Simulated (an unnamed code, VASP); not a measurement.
## One calculation of Pb3Cl2, two programs

```xyz
5
Lattice="6.0921 0.0000 0.0000 -3.0460 5.2759 0.0000 0.0000 0.0000 8.3213" Properties=species:S:1:pos:R:3 pbc="T T T"
Pb    2.0394    3.5324    4.1607
Pb    2.0132    0.0000    4.1607
Pb   -1.0066    1.7435    4.1607
Cl    0.0000    0.0000    1.9579
Cl    0.0000    0.0000    6.3634
```

Alike in both runs: task relaxation of cell and atoms; functional PBE; k mesh 6 × 6 × 6; occupations gaussian, width 0.1 eV; no spin polarisation.

|  | VASP | unnamed code |
| --- | --- | --- |
| version | VASP 6.6.1 | unnamed code |
| potentials or method | VASP PAW PBE potentials, release 64 (Pb_d, Cl) | scalar-relativistic, plane waves, PAW |
| plane-wave cutoff (eV) | 600 | 420 |
| valence electrons in the cell | 56 | 56 |

The unnamed code gave:

| Property | Result |
| --- | --- |
| gap on the k mesh at the Fermi level, each at its own relaxed structure (eV) | none |
| relaxed volume (Å³/atom) | 54.96 |
| relaxed length of the cell vector where the two differ most in proportion (Å) | 8.801 |

Question: What did VASP give for the same quantities?

Answer: gap on the k mesh at the Fermi level, each at its own relaxed structure (eV): none; relaxed volume (Å³/atom): 54.21; relaxed length of the cell vector where the two differ most in proportion (Å): 8.684.

A gap of «none» marks a metal or a gap that the smearing closes.

Spin-orbit coupling is off throughout.

Cost of the runs:

- unnamed code: 147 s of wall time on 1 thread of an AMD EPYC 7B13 (Zen 3), started by `dft run input.yaml --threads 1 --pin off --max-ram 2560MiB --backend cpu --events-out ev --progress --plain --runs-dir out`.

Each time is that of a single run on a shared host, so it is rough. The unnamed code's time covers its whole relaxation, of 10 steps. The unnamed code was a development build.
